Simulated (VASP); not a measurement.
Crystal: Al2O3.

```
Al O
1.0
     2.88433    0.00000    0.00000
    -1.44216    2.49790    0.00000
     0.00000    0.00000    9.33675
Al O
2 3
Direct
  0.00000 0.00000 0.14999
  0.00000 0.00000 0.85001
  0.33333 0.66667 0.22232
  0.66667 0.33333 0.00000
  0.33333 0.66667 0.77768
```

- Program: VASP 6.6.1
- Task: relaxation of cell and atoms
- Functional: PBEsol
- Potentials or basis: VASP PAW PBE potentials, release 64 (Al, O_h)
- Cutoff: 1340 eV
- k mesh: 8 × 8 × 2
- Occupations: gaussian, width 0.01 eV
- Spin: no spin polarisation

At the start: pressure -3.0 GPa; volume 13.45 Å³/atom.

**Question.** Where does the relaxation end?

**Answer.** Over 5 steps the energy falls by 2.8 meV/atom and the volume is 13.18 Å³/atom (-2.0 %); space group P-6m2 (No. 187, to 0.1 Å) before and after.

The path:
```csv
step,energy change (eV),largest force (eV/Å),pressure (GPa),volume (Å³)
1,0.0000,0.1222,-2.96,67.27
2,-0.0018,0.3300,2.91,64.88
3,-0.0129,0.1716,-0.01,66.01
4,-0.0132,0.1697,-0.04,65.82
5,-0.0139,0.0174,-0.03,65.91
```

Final structure:
```yaml
crystal:
  lattice:
    - [2.86325, 0.00000, 0.00000]
    - [-1.43163, 2.47965, 0.00000]
    - [0.00000, 0.00000, 9.28348]
  atoms:
    - { symbol: Al, position: [0.00000, 0.00000, 0.14924] }
    - { symbol: Al, position: [0.00000, 0.00000, 0.85076] }
    - { symbol: O, position: [0.33333, 0.66667, 0.22223] }
    - { symbol: O, position: [0.66667, 0.33333, 0.00000] }
    - { symbol: O, position: [0.33333, 0.66667, 0.77777] }
```

Caveat: the PAW data sets were made with another functional, which shifts forces and pressure a little.

The PBEsol cell relaxation behind this (5 atoms in its input) took 5.2 min on one MPI rank of Intel Xeon Platinum 8488C (Sapphire Rapids). Launch command: `mpirun -np 1 vasp_std > vasp.out`. The host was shared, so the time is rough.
